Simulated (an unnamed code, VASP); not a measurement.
One calculation of SiNi3, two programs

File POSCAR:

```
SiNi3
1.0
    0.0000000000      2.7587751402      2.7587751402
    2.7587751402      0.0000000000      2.7587751402
    2.7587751402      2.7587751402      0.0000000000
Si Ni
1 3
Direct
    0.0000000000      0.0000000000      0.0000000000
    0.5000000000      0.5000000000      0.5000000000
    0.2500000000      0.2500000000      0.2500000000
    0.7500000000      0.7500000000      0.7500000000
```

The input INCAR.step1:

```
PREC     = Accurate       # precision mode
ENCUT    = 600            # plane-wave cutoff, eV
ISMEAR   = 0              # smearing method
SIGMA    = 0.1            # smearing width, eV
LREAL    = F              # projectors in reciprocal space
LASPH    = T              # aspherical terms in the spheres
NELM     = 100            # most SCF steps
GGA      = PE             # functional
ALGO     = Normal         # electronic algorithm
EDIFF    = 1E-4           # SCF threshold, eV
LWAVE    = T              # write WAVECAR
LCHARG   = F              # write CHGCAR
```

File INCAR.step2:

```
PREC     = Accurate       # precision mode
ENCUT    = 600            # plane-wave cutoff, eV
EDIFF    = 1E-7           # SCF threshold, eV
ISMEAR   = 0              # smearing method
SIGMA    = 0.1            # smearing width, eV
LREAL    = F              # projectors in reciprocal space
LASPH    = T              # aspherical terms in the spheres
NELM     = 100            # most SCF steps
ALGO     = Normal         # electronic algorithm
ISIF     = 3              # what is computed and relaxed
LWAVE    = F              # write WAVECAR
LCHARG   = F              # write CHGCAR
METAGGA  = R2SCAN         # meta-GGA
LMIXTAU  = T            
IBRION   = 2              # ionic algorithm
NSW      = 100            # ionic steps
EDIFFG   = -0.01          # ionic threshold
ISTART   = 1
```

KPOINTS

```
Automatic mesh
0
Gamma
  14 14 14
```

Input for the unnamed code:

```yaml
crystal:
  lattice:
    - [0.0, 2.7587751402, 2.7587751402]
    - [2.7587751402, 0.0, 2.7587751402]
    - [2.7587751402, 2.7587751402, 0.0]
  atoms:
    - { symbol: Si, position: [0.0, 0.0, 0.0] }
    - { symbol: Ni, position: [0.5, 0.5, 0.5] }
    - { symbol: Ni, position: [0.25, 0.25, 0.25] }
    - { symbol: Ni, position: [0.75, 0.75, 0.75] }
basis:
  ecutwfc: 500
kpoints:
  mp_grid: { grid: [14, 14, 14] }
hamiltonian:
  xc: r2scan
scf:
  occupations: { method: gaussian, width: 0.1 }
output:
  forces: true
  stress: true
  eigenvalues: true
relax:
  adjacent_minimum: "off"
  f_tol: 0.01
  max_steps: 80
  cell: { stress_tol: 0.05 }
```

Alike in both runs: task relaxation of cell and atoms; functional r2SCAN; k mesh 14 × 14 × 14; occupations gaussian, width 0.1 eV; no spin polarisation.

|  | VASP | unnamed code |
| --- | --- | --- |
| version | VASP 6.6.1 | unnamed code |
| potentials or method | VASP PAW PBE potentials, release 64 (Si, Ni), cutoff 600 eV | scalar-relativistic, plane waves, PAW |
| valence electrons in the cell | 34 | 58 |

|  | VASP | unnamed code | unnamed code less VASP |
| --- | --- | --- | --- |
| gap on the k mesh at the Fermi level, each at its own relaxed structure (eV) | none | none | - |
| relaxed volume (Å³/atom) | 10.48 | 10.48 | -0.008 |
| relaxed length of the cell vector where the two differ most in proportion (Å) | 3.900 | 3.899 | -0.0010 |

VASP's potentials were made for PBE, not for r2SCAN. A gap of «none» marks a metal or a gap that the smearing closes. VASP's potentials hold 34 valence electrons a cell and the unnamed code's 58, so a difference there can come from the potentials and not from the codes.

How long it took:

|  | unnamed code | VASP |
| --- | --- | --- |
| wall time | 25 s | not given |
| run on | 1 thread | 1 core |
| processor | AMD EPYC 9R45 (Zen 5) | Intel Xeon Platinum 8259CL (Skylake/Cascade Lake) |
| launch command | `dft run input.yaml --threads 1 --pin off --max-ram 3072MiB --backend cpu --events-out ev --progress --plain --runs-dir out` | `mpirun -np 1 vasp_std > vasp.out` |

Each run was timed once on a host shared with other jobs, which can slow it. The unnamed code's time covers its whole relaxation, of 4 steps. The unnamed code was a development build. These times show the scale of the cost.
